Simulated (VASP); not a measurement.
# Co (P6/mmm) in VASP: a series of runs

The runs below take Co through single point, with LDA.

Everything below comes from runs of VASP 6.6.1. Logs are shortened: lines on timing, memory, paths and dates and some standing lists are left out, and cuts for length are marked.

### 1 The cell of the first run

It takes space group P6/mmm (No. 191, hexagonal). The conventional cell has a = 3.803 Å, b = 3.803 Å, c = 2.345 Å, α = 90.00°, β = 90.00°, γ = 120.00°. Within 3.1 Å of Co (site symmetry 6/mmm) lie 14 Co at 2.34 to 2.49 Å. Within 2.9 Å of Co (site symmetry -6m2) lie 11 Co at 2.20 to 2.49 Å.

### 2 Single point, LDA, collinear spin, ferromagnetic start (volume scaled by 0.96)

Input file INCAR:

```
SYSTEM = Co
ALGO = Normal
EDIFF = 1E-6
ENCUT = 520
GGA = CA
ISIF = 2
ISMEAR = -1
ISPIN = 2
LASPH = .True.
LCHARG = .False.
LMAXMIX = 4
LORBIT = 11
LREAL = .False.
LWAVE = .False.
MAGMOM = 1.577 1.603 1.603
NBANDS = 24
NELM = 150
PREC = Accurate
SIGMA = 0.05
```

Input file KPOINTS:

```
k-points
0
Gamma
  11 11 15
  0 0 0
```

Input file POSCAR:

```
Co
1.0
    3.8034939335      0.0000000000      0.0000000000
   -1.9017469668      3.2939223695      0.0000000000
    0.0000000000      0.0000000000      2.3445860039
Co
3
Direct
    0.0000000000      0.0000000000      0.0000000000
    0.3333333333      0.6666666667      0.5000000000
    0.6666666667      0.3333333333      0.5000000000
```

Potentials or basis: VASP PAW LDA potentials, release 64 (Co).

Run with:

```bash
cat potpaw_LDA.64/Co/POTCAR > POTCAR
mpirun -np 1 vasp_std > vasp.out
```

OUTCAR:

```text
SYSTEM = Co
   EDIFF = 1E-6
   ENCUT = 520
   GGA = CA
   ISIF = 2
   ISMEAR = -1
   ISPIN = 2
   LASPH = .True.
   LORBIT = 11
   LREAL = .False.
   NELM = 150
   PREC = Accurate

 ion  position               nearest neighbor table
   1  0.000  0.000  0.000-   2 2.49   3 2.49   2 2.49   3 2.49   2 2.49   2 2.49   3 2.49   3 2.49
                             3 2.49   3 2.49   2 2.49   2 2.49
   2  0.333  0.667  0.500-   3 2.20   3 2.20   3 2.20   1 2.49   1 2.49   1 2.49   1 2.49   1 2.49
                             1 2.49
   3  0.667  0.333  0.500-   2 2.20   2 2.20   2 2.20   1 2.49   1 2.49   1 2.49   1 2.49   1 2.49
                             1 2.49

  LATTYP: Found a hexagonal cell.
 ALAT       =     3.8034939335
 C/A-ratio  =     0.6164295369

  Lattice vectors:

 A1 = (   3.8034939335,   0.0000000000,   0.0000000000)
 A2 = (  -1.9017469668,   3.2939223695,   0.0000000000)
 A3 = (   0.0000000000,   0.0000000000,   2.3445860039)

Analysis of symmetry for initial positions (statically):
=====================================================================
 Subroutine PRICEL returns:
 Original cell was already a primitive cell.

 Routine SETGRP: Setting up the symmetry group for a
 hexagonal supercell.

 Subroutine GETGRP returns: Found 24 space group operations
 (whereof 24 operations were pure point group operations)
 out of a pool of 24 trial point group operations.

The static configuration has the point symmetry D_6h.

Analysis of symmetry for dynamics (positions and initial velocities):
=====================================================================
 Subroutine PRICEL returns:
 Original cell was already a primitive cell.

 Routine SETGRP: Setting up the symmetry group for a
 hexagonal supercell.

 Subroutine GETGRP returns: Found 24 space group operations
 (whereof 24 operations were pure point group operations)
 out of a pool of 24 trial point group operations.

The dynamic configuration has the point symmetry D_6h.

Analysis of structural, dynamic, and magnetic symmetry:
=====================================================================
 Subroutine PRICEL returns:
 Original cell was already a primitive cell.

 Routine SETGRP: Setting up the symmetry group for a
 hexagonal supercell.

 Subroutine GETGRP returns: Found 24 space group operations
 (whereof 24 operations were pure point group operations)
 out of a pool of 24 trial point group operations.

The overall configuration has the point symmetry D_6h.

 Subroutine INISYM returns: Found 24 space group operations
 (whereof 24 operations are pure point group operations),
 and found     1 'primitive' translations

[... 124 lines left out ...]
   IVDW    =     0    specifies the selected vdW correction
   LEPSILON=     F    determine dielectric tensor
   LRPA    =     F    only Hartree local field effects (RPA)
 spin polarized calculation
  energy-cutoff  :      520.00
  volume of cell :       29.37
 maximum number of plane-waves:       804
   NGX = 15   NGY = 15   NGZ =  9

 number of electron      27.0000002 magnetization       4.3759820

 Free energy of the ion-electron system (eV)
  ---------------------------------------------------
  ext. energy  EPLUGINS =         0.00000000
  ---------------------------------------------------
  free energy    TOTEN  =       -24.05251804 eV

  energy without entropy =      -24.03001834  energy(sigma->0) =      -24.04126819

 E-fermi :  11.5854     XC(G=0): -14.3416

 val. band max:       11.5844596778   @ k =   0.1818  -0.0000   0.4000
 cond. band min:      11.5875066389   @ k =   0.2727   0.2727   0.4667
 fundamental gap:      0.0030469612
 Fermi energy:        11.5854130337

 spin component 1

 k-point     1 :       0.0000    0.0000    0.0000
  band No.  band energies     occupation
      1       1.9491      1.00000
      2       6.4071      1.00000
      3       7.8934      1.00000
      4       7.8934      1.00000
      5       7.9477      1.00000
      6       7.9477      1.00000
[... 637 lines left out ...]
     23      28.8167      0.00000
     24      34.0791      0.00000

 [... further k-points ...]

 spin component 2

 k-point     1 :       0.0000    0.0000    0.0000
  band No.  band energies     occupation
      1       2.1532      1.00000
      2       7.3862      1.00000
      3       8.8894      1.00000
      4       8.8894      1.00000
      5       8.9019      1.00000
      6       8.9019      1.00000
[... 637 lines left out ...]
     23      29.2010      0.00000
     24      34.3397      0.00000

 [... further k-points ...]

------------------------ aborting loop because EDIFF is reached ----------------------------------------

  FORCE on cell =-STRESS in cart. coord.  units (eV):
  Direction    XX          YY          ZZ          XY          YZ          ZX
  --------------------------------------------------------------------------------------
  -------------------------------------------------------------------------------------
  Total        1.8296458      1.8296458      1.4012795     -0.0000000     -0.0000000      0.0000000
  in kB       99.7965112     99.7965112     76.4316247     -0.0000000     -0.0000000      0.0000000
  external PRESSURE =      92.0082157 kB  Pullay stress =       0.0000000 kB

 VOLUME and BASIS-vectors are now :
 -----------------------------------------------------------------------------
  energy-cutoff  :      520.00
  volume of cell :       29.37
      direct lattice vectors                 reciprocal lattice vectors
     3.803493933  0.000000000  0.000000000     0.262916155  0.151794713  0.000000000
    -1.901746967  3.293922370  0.000000000     0.000000000  0.303589426  0.000000000
     0.000000000  0.000000000  2.344586004     0.000000000  0.000000000  0.426514531

 POSITION                                       TOTAL-FORCE (eV/Angst)
 -----------------------------------------------------------------------------------
      0.00000      0.00000      0.00000        -0.000000      0.000000      0.000000
     -0.00000      2.19595      1.17229        -0.000000      0.000000      0.000000
      1.90175      1.09797      1.17229         0.000000     -0.000000     -0.000000
 -----------------------------------------------------------------------------------
    total drift:                                0.000000      0.000000     -0.000000

  FREE ENERGIE OF THE ION-ELECTRON SYSTEM (eV)
  ---------------------------------------------------
  free  energy   TOTEN  =       -24.0525180350 eV

  energy  without entropy=      -24.0300183395  energy(sigma->0) =      -24.04126819

 total charge

# of ion       s       p       d       tot
------------------------------------------
    1        0.514   0.593   7.341   8.448
    2        0.550   0.624   7.386   8.560
    3        0.550   0.624   7.386   8.560
--------------------------------------------------
tot          1.615   1.840  22.113  25.568

 magnetization (x)

# of ion       s       p       d       tot
------------------------------------------
    1       -0.006  -0.037   1.518   1.476
    2       -0.008  -0.029   1.470   1.433
    3       -0.008  -0.029   1.470   1.433
--------------------------------------------------
tot         -0.023  -0.095   4.459   4.342
```

OSZICAR:

```text
N       E                     dE             d eps       ncg     rms          rms(c)
DAV:   1     0.153929432021E+03    0.15393E+03   -0.11354E+04 12840   0.152E+03
DAV:   2    -0.192535213611E+02   -0.17318E+03   -0.16087E+03 12352   0.280E+02
DAV:   3    -0.272423411407E+02   -0.79888E+01   -0.77293E+01 14072   0.826E+01
DAV:   4    -0.273836950690E+02   -0.14135E+00   -0.14127E+00 17368   0.939E+00
DAV:   5    -0.273864260315E+02   -0.27310E-02   -0.27308E-02 15760   0.118E+00    0.208E+01
DAV:   6    -0.248553942998E+02    0.25310E+01   -0.17185E+01 14368   0.710E+01    0.120E+01
DAV:   7    -0.304143056772E+02   -0.55589E+01   -0.34708E+01 14680   0.106E+02    0.363E+01
DAV:   8    -0.240146523338E+02    0.63997E+01   -0.23126E+01 15096   0.526E+01    0.468E+00
DAV:   9    -0.240498791603E+02   -0.35227E-01   -0.39195E-01 13848   0.642E+00    0.278E+00
DAV:  10    -0.240551760474E+02   -0.52969E-02   -0.29836E-02 17280   0.255E+00    0.116E+00
DAV:  11    -0.240520317497E+02    0.31443E-02   -0.98539E-03 20448   0.119E+00    0.428E-01
DAV:  12    -0.240523341063E+02   -0.30236E-03   -0.12383E-03 16320   0.418E-01    0.248E-01
DAV:  13    -0.240525164427E+02   -0.18234E-03   -0.42553E-04 19160   0.219E-01    0.606E-02
DAV:  14    -0.240525175465E+02   -0.11038E-05   -0.39974E-05 15464   0.856E-02    0.178E-02
DAV:  15    -0.240525180350E+02   -0.48852E-06   -0.37365E-06 11560   0.219E-02
   1 F= -.24052518E+02 E0= -.24041268E+02  d E =-.224997E-01  mag=     4.3781
```

It took 6.3 min on 1 thread of AMD EPYC 7R13, shared host; peak memory 0.19 GiB.

Results:

| Property | Result |
| --- | --- |
| Free energy | -24.0525 eV |
| Pressure | 9.2 GPa |
| Net moment | 4.38 μB per cell |
| Site moments | Co +1.48, +1.43 μB |
| Valence electrons inside the program's atomic spheres | Co 8.45, 8.56 |

### 3 Single point, LDA (volume scaled by 0.88)

Input file INCAR:

```
PREC     = Accurate       # precision mode
ENCUT    = 600            # plane-wave cutoff, eV
EDIFF    = 1E-6           # SCF threshold, eV
ISMEAR   = -1             # smearing method
SIGMA    = 0.1            # smearing width, eV
LREAL    = F              # projectors in reciprocal space
LASPH    = T              # aspherical terms in the spheres
NELM     = 120            # most SCF steps
ALGO     = Normal         # electronic algorithm
ISIF     = 2              # what is computed and relaxed
LWAVE    = F              # write WAVECAR
LCHARG   = F              # write CHGCAR
GGA      = CA             # functional
NBANDS   = 20             # bands
GGA_COMPAT= F
```

Input file KPOINTS:

```
regular mesh
0
Gamma
  11 11 15
```

Input file POSCAR:

```
Co
1.0
    3.6573483412      0.0000000000      0.0000000000
   -1.8286741706      3.1673565739      0.0000000000
    0.0000000000      0.0000000000      2.2390099352
Co
3
Direct
    0.0000000000      0.0000000000      0.0000000000
    0.3333333333      0.6666666667      0.5000000000
    0.6666666667      0.3333333333      0.5000000000
```

Potentials or basis: VASP PAW LDA potentials, release 64 (Co).

Run with:

```bash
cat potpaw_LDA.64/Co/POTCAR > POTCAR
mpirun -np 1 vasp_std > vasp.out
```

OUTCAR:

```text
PREC = Accurate
   ENCUT = 600
   EDIFF = 1E-6
   ISMEAR = -1
   LREAL = F
   LASPH = T
   NELM = 120
   ISIF = 2
   GGA = CA

 ion  position               nearest neighbor table
   1  0.000  0.000  0.000-   2 2.39   3 2.39   2 2.39   3 2.39   2 2.39   2 2.39   3 2.39   3 2.39
                             3 2.39   3 2.39   2 2.39   2 2.39
   2  0.333  0.667  0.500-   3 2.11   3 2.11   3 2.11   1 2.39   1 2.39   1 2.39   1 2.39   1 2.39
                             1 2.39   3 3.08   3 3.08   3 3.08   3 3.08   3 3.08   3 3.08
   3  0.667  0.333  0.500-   2 2.11   2 2.11   2 2.11   1 2.39   1 2.39   1 2.39   1 2.39   1 2.39
                             1 2.39   2 3.08   2 3.08   2 3.08   2 3.08   2 3.08   2 3.08

  LATTYP: Found a hexagonal cell.
 ALAT       =     3.6573483412
 C/A-ratio  =     0.6121948817

  Lattice vectors:

 A1 = (   3.6573483412,   0.0000000000,   0.0000000000)
 A2 = (  -1.8286741706,   3.1673565739,   0.0000000000)
 A3 = (   0.0000000000,   0.0000000000,   2.2390099352)

Analysis of symmetry for initial positions (statically):
=====================================================================
 Subroutine PRICEL returns:
 Original cell was already a primitive cell.

[... 172 lines left out ...]

 val. band max:       13.7443988745   @ k =   0.3636   0.0909   0.1333
 cond. band min:      13.7471572986   @ k =   0.1818  -0.0000   0.4667
 fundamental gap:      0.0027584241
 Fermi energy:        13.7453469822

 k-point     1 :       0.0000    0.0000    0.0000
  band No.  band energies     occupation
      1       3.4011      2.00000
      2       8.1982      2.00000
      3       9.9639      2.00000
      4       9.9639      2.00000
      5       9.9849      2.00000
      6       9.9849      2.00000
[... 541 lines left out ...]
     19      24.0436      0.00000
     20      25.7661      0.00000

 [... further k-points ...]

------------------------ aborting loop because EDIFF is reached ----------------------------------------

  FORCE on cell =-STRESS in cart. coord.  units (eV):
  Direction    XX          YY          ZZ          XY          YZ          ZX
  --------------------------------------------------------------------------------------
  -------------------------------------------------------------------------------------
  Total        8.0604291      8.0604291      7.7160536      0.0000000     -0.0000000      0.0000000
  in kB      497.9083861    497.9083861    476.6356393      0.0000000     -0.0000000      0.0000000
  external PRESSURE =     490.8174705 kB  Pullay stress =       0.0000000 kB

 VOLUME and BASIS-vectors are now :
 -----------------------------------------------------------------------------
  energy-cutoff  :      600.00
  volume of cell :       25.94
      direct lattice vectors                 reciprocal lattice vectors
     3.657348341  0.000000000  0.000000000     0.273422137  0.157860345  0.000000000
    -1.828674171  3.167356574  0.000000000     0.000000000  0.315720689  0.000000000
     0.000000000  0.000000000  2.239009935     0.000000000  0.000000000  0.446625977

 POSITION                                       TOTAL-FORCE (eV/Angst)
 -----------------------------------------------------------------------------------
      0.00000      0.00000      0.00000        -0.000000      0.000000     -0.000000
     -0.00000      2.11157      1.11950         0.000000     -0.000000     -0.000000
      1.82867      1.05579      1.11950        -0.000000      0.000000      0.000000
 -----------------------------------------------------------------------------------
    total drift:                               -0.000000      0.000000      0.000000

  FREE ENERGIE OF THE ION-ELECTRON SYSTEM (eV)
  ---------------------------------------------------
  free  energy   TOTEN  =       -23.2996075942 eV

  energy  without entropy=      -23.0691011232  energy(sigma->0) =      -23.18435436
```

OSZICAR:

```text
N       E                     dE             d eps       ncg     rms          rms(c)
DAV:   1     0.170069540071E+03    0.17007E+03   -0.13053E+04  5416   0.209E+03
DAV:   2    -0.190614445413E+02   -0.18913E+03   -0.17987E+03  5120   0.341E+02
DAV:   3    -0.266588580233E+02   -0.75974E+01   -0.73235E+01  5396   0.100E+02
DAV:   4    -0.267826076100E+02   -0.12375E+00   -0.12368E+00  7160   0.111E+01
DAV:   5    -0.267851644927E+02   -0.25569E-02   -0.25568E-02  6336   0.147E+00    0.237E+01
DAV:   6    -0.254061168041E+02    0.13790E+01   -0.30212E+01  5616   0.907E+01    0.185E+01
DAV:   7    -0.303770806789E+02   -0.49710E+01   -0.57752E+01  5792   0.156E+02    0.327E+01
DAV:   8    -0.233379811782E+02    0.70391E+01   -0.24231E+01  6072   0.710E+01    0.313E+00
DAV:   9    -0.233184982163E+02    0.19483E-01   -0.48468E-01  5444   0.826E+00    0.156E+00
DAV:  10    -0.232999827383E+02    0.18515E-01   -0.26442E-02  7292   0.209E+00    0.464E-01
DAV:  11    -0.232995690776E+02    0.41366E-03   -0.34507E-03  5380   0.785E-01    0.217E-01
DAV:  12    -0.232996134785E+02   -0.44401E-04   -0.22792E-04  6020   0.220E-01    0.838E-02
DAV:  13    -0.232996134302E+02    0.48329E-07   -0.63881E-05  7184   0.120E-01    0.331E-02
DAV:  14    -0.232996072568E+02    0.61734E-05   -0.20796E-05  5112   0.769E-02    0.642E-03
DAV:  15    -0.232996075942E+02   -0.33736E-06   -0.33761E-06  3272   0.298E-02
   1 F= -.23299608E+02 E0= -.23184354E+02  d E =-.230506E+00
```

stdout:

```text
POSCAR found type information on POSCAR Co
 POSCAR found :  1 types and       3 ions
 scaLAPACK will be used
 LDA part: xc-table for (Slater(with rela. corr.)+CA(PZ))
 , standard interpolation
 POSCAR, INCAR and KPOINTS ok, starting setup
 FFT: planning ... GRIDC
 FFT: planning ... GRID_SOFT
 FFT: planning ... GRID
 WAVECAR not read
 entering main loop
```

Run time: 72 s. Hardware: 1 thread of Intel Xeon 6975P-C, shared host; peak memory 0.18 GiB.

What came out:

| Quantity | Value |
| --- | --- |
| Free energy | -23.2996 eV |
| Pressure | 49.1 GPa |

Stress tensor (GPa, compression positive):
```
49.79  0.00  0.00
 0.00 49.79  0.00
 0.00  0.00 47.66
```

Levels at points of the mesh, in eV from the Fermi level:
| k point | band 12 | band 13 | band 14 | band 15 | band 16 | band 17 |
| --- | --- | --- | --- | --- | --- | --- |
| (0.00, 0.00, 0.00) | -1.30 | -1.28 | -1.28 | 0.61 | 0.61 | 8.29 |

Caveat: the run has no spin polarisation.

[end of part 1 of 2]
